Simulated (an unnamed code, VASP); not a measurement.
## K2H in VASP and in the unnamed code

```xyz
3
Lattice="5.9757 0.0000 0.0000 -2.9879 5.1751 0.0000 0.0000 0.0000 3.9284" Properties=species:S:1:pos:R:3 pbc="T T T"
K     0.0000    3.4501    1.9642
K     2.9879    1.7250    1.9642
H     0.0000    0.0000    0.0000
```

Alike in both runs: functional PBE; k mesh 12 × 12 × 12; occupations gaussian, width 0.1 eV; no spin polarisation.

The unnamed code relaxed the structure, and its values are those at the end. VASP's run is a single point on that final structure, the one shown.

|  | VASP | unnamed code |
| --- | --- | --- |
| version | VASP 6.6.1 | unnamed code |
| potentials or method | VASP PAW PBE potentials, release 64 (K_sv, H) | scalar-relativistic, plane waves, PAW |
| plane-wave cutoff (eV) | 520 | 420 |
| valence electrons in the cell | 19 | 19 |

|  | VASP | unnamed code | unnamed code less VASP |
| --- | --- | --- | --- |
| gap on the k mesh at the Fermi level (eV) | none | none | - |
| pressure (GPa) | 0.0 | 0.0 | +0.02 |

A gap of «none» marks a metal or a gap that the smearing closes.

Time and hardware:

|  | VASP | unnamed code |
| --- | --- | --- |
| wall time | not given | 46 s |
| run on | 1 core | 1 thread |
| processor | Intel Xeon Platinum 8559C (Emerald Rapids) | Arm Neoverse V2 |
| launch command | `mpirun -np 1 vasp_std > vasp.out` | `dft run input.yaml --threads 1 --pin off --max-ram 2560MiB --backend cpu --events-out ev --progress --plain --runs-dir out` |

Each run was timed once on a shared host, so it is rough. The unnamed code's time covers its whole relaxation, of 4 steps. The unnamed code was a development build.
